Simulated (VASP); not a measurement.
# Zr7CoO16 (P1) in VASP: a series of runs

The runs below take Zr7CoO16 through single point, with PBEsol+U.

Everything below comes from runs of VASP 6.6.1. Logs are shortened: lines on timing, memory, paths and dates and some standing lists are left out, and cuts for length are marked.

**1. The cell of the first run**

The typed cell holds 24 atoms: a = 10.284 Å, b = 7.319 Å, c = 6.777 Å, α = 63.56°, β = 50.67°, γ = 45.37°.

**2. Single point, PBEsol+U, collinear spin**

Contents of INCAR:

```
PREC = Accurate
ENCUT = 600
EDIFF = 1E-6
ISMEAR = 0
SIGMA = 0.05
LREAL = F
LASPH = T
NELM = 200
ALGO = Normal
ISIF = 2
LWAVE = F
LCHARG = T
ISPIN = 2
MAGMOM = 2.56 0 0 0 0 0 0 0 0.29 -0.02 0.04 0 0 0 0 0.03 0 -0.01 -0.05 0.01 0 0 0.04 0
LORBIT = 11
LMAXMIX = 4
LDAU = T
LDAUTYPE = 2
LDAUL = 2 -1 -1
LDAUU = 4 0 0
LDAUJ = 0 0 0
LDAUPRINT = 1
GGA = PS
LVHAR = T
NBANDS = 116
GGA_COMPAT = F
KPAR = 4
```

Contents of KPOINTS:

```
regular mesh
0
Gamma
  3 3 3
```

Contents of POSCAR:

```
Zr7CoO16
1.0
   10.2840800000      0.0000000000      0.0000000000
    5.1420400000      5.2086900000      0.0000000000
    4.2956000000      0.0000000000      5.2419900000
Co Zr O
1 7 16
Direct
    0.0068164376      0.0505627012      0.1629537776
    0.5080195274      0.0439870511      0.2154572255
    0.9416031450      0.5346591041      0.3022182261
    0.4414473278      0.5464290120      0.2874111426
    0.4819110574      0.9559208534      0.7967311292
    0.9906037955      0.9571940525      0.7775257486
    0.5594141896      0.4490768270      0.7108376147
    0.0499764110      0.4697677826      0.7109948808
    0.7152919879      0.3130576863      0.3393078573
    0.1914957621      0.3273959310      0.3550381709
    0.9877961765      0.8322675682      0.1395582150
    0.4868615714      0.8188802391      0.1473549954
    0.8042713333      0.6829990648      0.6484462056
    0.3121987160      0.6689005449      0.6408994340
    0.5122593061      0.1771503312      0.8573374890
    0.0350697823      0.1631749052      0.8376627924
    0.6049262672      0.7632881829      0.4785407772
    0.1039099876      0.7687304478      0.4730795062
    0.1204446759      0.2408937279      0.0418843908
    0.6355852917      0.2454464963      0.0323107969
    0.8775599230      0.2733954474      0.5550209038
    0.3836414874      0.2511993655      0.5325270808
    0.3761263756      0.7281754582      0.9744082893
    0.8727694648      0.7374472192      0.9824933504
```

Potentials or basis: VASP PAW PBE potentials, release 64 (Co, Zr_sv, O).

Launch:

```sh
$ cat potpaw_PBE.64/Co/POTCAR potpaw_PBE.64/Zr_sv/POTCAR potpaw_PBE.64/O/POTCAR > POTCAR
$ mpirun -np 4 vasp_std > vasp.out
```

OUTCAR:

```text
PREC = Accurate
   ENCUT = 600
   EDIFF = 1E-6
   ISMEAR = 0
   LREAL = F
   LASPH = T
   NELM = 200
   ISIF = 2
   ISPIN = 2
   LORBIT = 11
   GGA = PS

 ion  position               nearest neighbor table
   1  0.007  0.051  0.163-  11 1.82   9 1.88  16 1.88  19 2.01  23 2.36  18 2.36   6 3.10   8 3.29
                             5 3.45
   2  0.508  0.044  0.215-  10 2.04  12 2.07  20 2.11  17 2.12  15 2.16  22 2.29  24 2.33   5 3.37
                             7 3.41   8 3.44   4 3.44   3 3.48   6 3.52   5 3.56
   3  0.942  0.535  0.302-  10 2.06  21 2.11  13 2.14  17 2.15  19 2.20  11 2.20  24 2.24   8 3.34
                             7 3.41   5 3.42   2 3.48   6 3.55   8 3.58
   4  0.441  0.546  0.287-  12 2.04  14 2.12  18 2.15  20 2.16  23 2.18   9 2.22  22 2.27   5 3.37
                             6 3.37   7 3.40   8 3.44   2 3.44   7 3.54
   5  0.482  0.956  0.797-  13 2.06  15 2.09  23 2.12  12 2.15  22 2.16  17 2.23  19 2.30   4 3.37
                             2 3.37   3 3.42   1 3.45   7 3.45   8 3.47   2 3.56
   6  0.991  0.957  0.778-  14 2.07  21 2.08  16 2.10  24 2.14  18 2.18  11 2.19  20 2.28   1 3.10
                             8 3.37   4 3.37   7 3.39   2 3.52   3 3.55
   7  0.559  0.449  0.711-  15 2.04  14 2.09  21 2.10  23 2.12   9 2.18  20 2.28  17 2.31   6 3.39
                             4 3.40   3 3.41   2 3.41   5 3.45   4 3.54
   8  0.050  0.470  0.711-  13 2.06  16 2.10  24 2.12  22 2.13  10 2.16  18 2.26  19 2.32   1 3.29
                             3 3.34   6 3.37   2 3.44   4 3.44   5 3.47   3 3.58
   9  0.715  0.313  0.339-   1 1.88   7 2.18   4 2.22
  10  0.191  0.327  0.355-   2 2.04   3 2.06   8 2.16
  11  0.988  0.832  0.140-   1 1.82   6 2.19   3 2.20
  12  0.487  0.819  0.147-   4 2.04   2 2.07   5 2.15
  13  0.804  0.683  0.648-   8 2.06   5 2.06   3 2.14
  14  0.312  0.669  0.641-   6 2.07   7 2.09   4 2.12
  15  0.512  0.177  0.857-   7 2.04   5 2.09   2 2.16
  16  0.035  0.163  0.838-   1 1.88   8 2.10   6 2.10
  17  0.605  0.763  0.479-   2 2.12   3 2.15   5 2.23   7 2.31
  18  0.104  0.769  0.473-   4 2.15   6 2.18   8 2.26   1 2.36
  19  0.120  0.241  0.042-   1 2.01   3 2.20   5 2.30   8 2.32
  20  0.636  0.245  0.032-   2 2.11   4 2.16   6 2.28   7 2.28
  21  0.878  0.273  0.555-   6 2.08   7 2.10   3 2.11
  22  0.384  0.251  0.533-   8 2.13   5 2.16   4 2.27   2 2.29
  23  0.376  0.728  0.974-   7 2.12   5 2.12   4 2.18   1 2.36
  24  0.873  0.737  0.982-   8 2.12   6 2.14   3 2.24   2 2.33

  LATTYP: Found a base centered monoclinic cell.
 ALAT       =    10.2840800000
 B/A-ratio  =     1.0129617817
 C/A-ratio  =     0.6590005774
 COS(beta)  =    -0.6338297098

  Lattice vectors:

 A1 = (  -5.1420400000,   5.2086900000,   0.0000000000)
 A2 = (  -5.1420400000,  -5.2086900000,   0.0000000000)
 A3 = (   4.2956000000,   0.0000000000,   5.2419900000)

Analysis of symmetry for initial positions (statically):
=====================================================================
 Subroutine PRICEL returns:
 Original cell was already a primitive cell.

 Routine SETGRP: Setting up the symmetry group for a
 base centered monoclinic supercell.

 Subroutine GETGRP returns: Found  1 space group operations
 (whereof  1 operations were pure point group operations)
 out of a pool of  4 trial point group operations.

The static configuration has the point symmetry C_1 .

Analysis of symmetry for dynamics (positions and initial velocities):
=====================================================================
 Subroutine PRICEL returns:
 Original cell was already a primitive cell.

 Routine SETGRP: Setting up the symmetry group for a
 base centered monoclinic supercell.

 Subroutine GETGRP returns: Found  1 space group operations
 (whereof  1 operations were pure point group operations)
 out of a pool of  4 trial point group operations.

The dynamic configuration has the point symmetry C_1 .

Analysis of structural, dynamic, and magnetic symmetry:
=====================================================================
 Subroutine PRICEL returns:
 Original cell was already a primitive cell.

 Routine SETGRP: Setting up the symmetry group for a
 base centered monoclinic supercell.

 Subroutine GETGRP returns: Found  1 space group operations
 (whereof  1 operations were pure point group operations)
[... 177 lines left out ...]

atom =   1  type =  1  l = 2

 onsite density matrix

spin component  1

  1.0378 -0.0094 -0.0263  0.0008  0.0172
 -0.0094  1.0092 -0.0135 -0.0129 -0.0054
 -0.0263 -0.0135  1.0149  0.0148 -0.0067
  0.0008 -0.0129  0.0148  1.0010 -0.0007
  0.0172 -0.0054 -0.0067 -0.0007  0.9931

spin component  2

  0.4059 -0.0232 -0.0941  0.0095  0.0088
 -0.0232  0.3522 -0.0838 -0.0915 -0.0823
 -0.0941 -0.0838  0.4098  0.0629 -0.0114
  0.0095 -0.0915  0.0629  0.2854 -0.0677
  0.0088 -0.0823 -0.0114 -0.0677  0.4092

 occupancies and eigenvectors

  o =  0.1752  v =  0.0000  0.0000  0.0000  0.0000  0.0000 -0.0366 -0.5825 -0.0550 -0.6996 -0.4085      0.0000  0.0000  0.0000  0.0000  0.0000  0.0000  0.0000  0.0000  0.0000  0.0000
  o =  0.2565  v =  0.0000  0.0000  0.0000  0.0000  0.0000 -0.5037 -0.3606 -0.6736  0.4014 -0.0375      0.0000  0.0000  0.0000  0.0000  0.0000  0.0000  0.0000  0.0000  0.0000  0.0000
  o =  0.4178  v =  0.0000  0.0000  0.0000  0.0000  0.0000  0.6484 -0.2867 -0.0071  0.4973 -0.5001      0.0000  0.0000  0.0000  0.0000  0.0000  0.0000  0.0000  0.0000  0.0000  0.0000
  o =  0.4730  v =  0.0000  0.0000  0.0000  0.0000  0.0000  0.3918 -0.5063 -0.0867 -0.0373  0.7624      0.0000  0.0000  0.0000  0.0000  0.0000  0.0000  0.0000  0.0000  0.0000  0.0000
  o =  0.5402  v =  0.0000  0.0000  0.0000  0.0000  0.0000 -0.4136 -0.4384  0.7319  0.3173  0.0202      0.0000  0.0000  0.0000  0.0000  0.0000  0.0000  0.0000  0.0000  0.0000  0.0000
  o =  0.9844  v =  0.4734  0.2427  0.6555 -0.4329 -0.3160  0.0000  0.0000  0.0000  0.0000  0.0000      0.0000  0.0000  0.0000  0.0000  0.0000  0.0000  0.0000  0.0000  0.0000  0.0000
  o =  0.9868  v = -0.0321  0.4412  0.3263  0.1009  0.8293  0.0000  0.0000  0.0000  0.0000  0.0000      0.0000  0.0000  0.0000  0.0000  0.0000  0.0000  0.0000  0.0000  0.0000  0.0000
  o =  0.9918  v =  0.2110  0.5299 -0.0290  0.7413 -0.3526  0.0000  0.0000  0.0000  0.0000  0.0000      0.0000  0.0000  0.0000  0.0000  0.0000  0.0000  0.0000  0.0000  0.0000  0.0000
  o =  1.0323  v =  0.3083 -0.6824  0.4237  0.4874  0.1490  0.0000  0.0000  0.0000  0.0000  0.0000      0.0000  0.0000  0.0000  0.0000  0.0000  0.0000  0.0000  0.0000  0.0000  0.0000
  o =  1.0609  v = -0.7970  0.0027  0.5325  0.1236 -0.2568  0.0000  0.0000  0.0000  0.0000  0.0000      0.0000  0.0000  0.0000  0.0000  0.0000  0.0000  0.0000  0.0000  0.0000  0.0000

 number of electron     188.9999995 magnetization       4.9998800

 Free energy of the ion-electron system (eV)
  ---------------------------------------------------
  ext. energy  EPLUGINS =         0.00000000
  ---------------------------------------------------
  free energy    TOTEN  =      -226.61542646 eV

  energy without entropy =     -226.61542646  energy(sigma->0) =     -226.61542646

 E-fermi :   5.7327     XC(G=0): -11.5224

 val. band max:        5.4437375859   @ k =   0.0000   0.0000   0.0000
 cond. band min:       5.9660289412   @ k =  -0.3333   0.3333   0.3333
 fundamental gap:      0.5222913552
 Fermi energy:         5.7327113538

 spin component 1

 k-point     1 :       0.0000    0.0000    0.0000
  band No.  band energies     occupation
      1     -42.0960      1.00000
      2     -42.0609      1.00000
      3     -42.0232      1.00000
      4     -42.0014      1.00000
      5     -41.9702      1.00000
      6     -41.9118      1.00000
[... 1515 lines left out ...]
    105      10.3904      0.00000
    106      10.4876      0.00000
 Fermi energy:         5.7327113538

 spin component 2

 k-point     1 :       0.0000    0.0000    0.0000
  band No.  band energies     occupation
      1     -42.0891      1.00000
      2     -42.0554      1.00000
      3     -42.0213      1.00000
      4     -41.9989      1.00000
      5     -41.9692      1.00000
      6     -41.9090      1.00000
[... 1515 lines left out ...]
    105      10.4239      0.00000
    106      10.5301      0.00000
 [bands above 106 left out]

------------------------ aborting loop because EDIFF is reached ----------------------------------------

  FORCE on cell =-STRESS in cart. coord.  units (eV):
  Direction    XX          YY          ZZ          XY          YZ          ZX
  --------------------------------------------------------------------------------------
  -------------------------------------------------------------------------------------
  Total       -5.3482544     -7.3793375     -2.9301681      3.2293862      0.7163075      0.4946597
  in kB      -30.5163432    -42.1054013    -16.7191030     18.4263971      4.0871440      2.8224548
  external PRESSURE =     -29.7802825 kB  Pullay stress =       0.0000000 kB

 VOLUME and BASIS-vectors are now :
 -----------------------------------------------------------------------------
  energy-cutoff  :      600.00
  volume of cell :      280.80
      direct lattice vectors                 reciprocal lattice vectors
    10.284080000  0.000000000  0.000000000     0.097237672 -0.095993426 -0.079682362
     5.142040000  5.208690000  0.000000000     0.000000000  0.191986853  0.000000000
     4.295600000  0.000000000  5.241990000     0.000000000  0.000000000  0.190767247

 POSITION                                       TOTAL-FORCE (eV/Angst)
 -----------------------------------------------------------------------------------
      1.03008      0.26337      0.85420        -0.400224      0.283111      0.483240
      6.37621      0.22911      1.12942        -0.042990     -0.005596      0.027488
     13.73097      2.78487      1.58422        -0.098222     -0.147738     -0.390156
      8.58424      2.84618      1.50661        -0.143826      0.121461      0.092249
     13.29383      4.97910      4.17646        -0.062505      0.211591      0.052194
     18.44932      4.98573      4.07578        -0.026076     -0.107276     -0.147290
[... 16 lines left out ...]
     11.79809      3.79284      5.10784        -0.076098     -0.023911      0.016414
     16.98801      3.84113      5.15022        -0.081925      0.072630      0.006539
 -----------------------------------------------------------------------------------
    total drift:                               -0.000685     -0.000171      0.000064

  FREE ENERGIE OF THE ION-ELECTRON SYSTEM (eV)
  ---------------------------------------------------
  free  energy   TOTEN  =      -226.6154264632 eV

  energy  without entropy=     -226.6154264632  energy(sigma->0) =     -226.61542646

 total charge

# of ion       s       p       d       tot
------------------------------------------
    1        0.407   0.570   6.889   7.865
    2        2.187   6.061   1.428   9.676
    3        2.183   6.057   1.392   9.632
    4        2.182   6.056   1.405   9.643
    5        2.184   6.059   1.406   9.649
    6        2.185   6.061   1.440   9.686
[... 16 lines left out ...]
   23        1.558   3.487   0.000   5.044
   24        1.553   3.511   0.000   5.064
--------------------------------------------------
tot         40.619  98.783  16.796 156.197

 magnetization (x)

# of ion       s       p       d       tot
------------------------------------------
    1        0.006   0.036   3.191   3.232
    2        0.000   0.000   0.000   0.001
    3        0.001   0.003   0.010   0.015
    4        0.000   0.002   0.004   0.005
    5       -0.000   0.001   0.000   0.001
    6        0.001   0.002  -0.002   0.002
[... 16 lines left out ...]
   23        0.003   0.056   0.000   0.059
   24        0.000   0.018   0.000   0.019
--------------------------------------------------
tot          0.055   1.450   3.208   4.714
```

Run time: 18 min. Hardware: 4 MPI ranks of Intel Xeon Platinum 8488C (Sapphire Rapids), shared host; peak memory 1.3 GiB.

Results:

- Free energy: -226.6154 eV
- Pressure: -3.0 GPa
- Largest force: 0.688 eV/Å
- Band gap on the k mesh: 0.52 eV, indirect (least direct gap 0.57 eV)
- Net moment: 5.00 μB per cell
- Site moments: Co +3.23; Zr +0.00, +0.01; O +0.33, +0.03, +0.36, +0.01, +0.02, +0.30, +0.08, +0.14, +0.06 μB
- Valence electrons inside the program's atomic spheres: Co 7.87; Zr 9.68, 9.63, 9.64, 9.65, 9.69, 9.67; O 4.97, 5.08, 4.99, 5.07, 5.06, 5.03, 5.00, 5.01, 5.04

Forces in eV/Å, atoms in the order of the input:
```
Co  -0.400  0.283  0.483
Zr  -0.043 -0.006  0.027
Zr  -0.098 -0.148 -0.390
Zr  -0.144  0.121  0.092
Zr  -0.063  0.212  0.052
Zr  -0.026 -0.107 -0.147
Zr  -0.004  0.081  0.108
Zr   0.129 -0.082  0.064
O    0.148 -0.285 -0.199
O    0.037  0.046 -0.071
O    0.106 -0.197  0.223
O    0.009 -0.052  0.023
O    0.013  0.001  0.004
O    0.081 -0.004  0.005
O    0.079  0.017 -0.054
O   -0.121  0.085 -0.145
O   -0.033 -0.006  0.044
O    0.086  0.011  0.035
O    0.379  0.151 -0.126
O    0.106 -0.028  0.004
O   -0.125 -0.097  0.001
O    0.040 -0.045 -0.059
O   -0.076 -0.024  0.016
O   -0.082  0.073  0.007
```

Levels at points of the mesh, in eV from the valence-band top:
Spin up:
```
           k point  band 93  band 94  band 95  band 96  band 97  band 98  band 99  band 100  band 101  band 102
(0.00, 0.00, 0.00)    -0.61    -0.55    -0.45    -0.23    -0.21     3.92     4.07      4.22      4.24      4.45
```
Spin down:
| k point | band 88 | band 89 | band 90 | band 91 | band 92 | band 93 | band 94 | band 95 | band 96 | band 97 |
| --- | --- | --- | --- | --- | --- | --- | --- | --- | --- | --- |
| (0.00, 0.00, 0.00) | -0.70 | -0.60 | -0.45 | -0.23 | 0.00 | 0.57 | 0.81 | 1.09 | 1.29 | 1.96 |

Eigenvalues of the final occupation matrices:
| site | spin | trace | eigenvalues |
| --- | --- | --- | --- |
| site 1 d | 1 | 5.06 | 0.98 0.99 0.99 1.03 1.06 |
| site 1 d | 2 | 1.86 | 0.18 0.26 0.42 0.47 0.54 |

Caveat: the PAW data sets were made with another functional, which shifts forces and pressure a little; a cell with one magnetic atom can't hold antiferromagnetic order, which such compounds often take. A k mesh can miss the band edges.

(Continued in part 2 of 2.)
